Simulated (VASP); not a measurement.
Here is a VASP 6.6.1 calculation.

The input INCAR:

```
  PREC = Accurate
  ENCUT = 500
  EDIFF = 1E-6
  ISMEAR = 0
  SIGMA = 0.1
  LREAL = False
  LASPH = True
  NELM = 120
  ALGO = Normal
  ISIF = 2
  LWAVE = False
  LCHARG = True
  GGA = PE
  LELF = True
  LVHAR = True
  NBANDS = 28
  GGA_COMPAT = False
```

File KPOINTS:

```
Automatic mesh
0
Gamma
  3 3 4
```

The input POSCAR:

```
Si
1.0
    6.7531608795      0.0000000031      0.0000000000
   -3.3765804424      5.8484088760      0.0000000000
    0.0000000000      0.0000000000      4.1216168895
Si
9
Direct
    0.8332253947      0.6666923744      0.1667272104
    0.3333076256      0.1665330203      0.8333938771
    0.8334669797      0.1667746053      0.5000605437
    0.6666923744      0.8332253947      0.8332727896
    0.1665330203      0.3333076256      0.1666061229
    0.1667746053      0.8334669797      0.4999394563
    0.5001029033      0.0000000000      0.1666666667
    0.0000000000      0.5001029033      0.8333333333
    0.4998970967      0.4998970967      0.5000000000
```

Potentials or basis: VASP PAW PBE potentials, release 64 (Si).

Launch:

```bash
$ cat potpaw_PBE.64/Si/POTCAR > POTCAR
$ mpirun -np 1 vasp_std > vasp.out
```

Q: Predict the largest force.

A: 0.012 eV/Å.

Q: What does it give for the pressure?

A: 0.1 GPa.

Forces on the atoms (eV/Å):
```
Si   0.011 -0.002  0.003
Si  -0.004  0.011  0.003
Si  -0.007 -0.009  0.003
Si  -0.007  0.009 -0.003
Si   0.011  0.002 -0.003
Si  -0.004 -0.011 -0.003
Si   0.002  0.000  0.000
Si  -0.001  0.002  0.000
Si  -0.001 -0.002  0.000
```

Caveat: the k points lie up to 0.38 Å⁻¹ apart.

Run time: the PBE single point behind this (9 atoms in its input) took 75 s of wall time on one MPI rank of Intel Xeon (Emerald Rapids). The host was shared, so the time is rough.
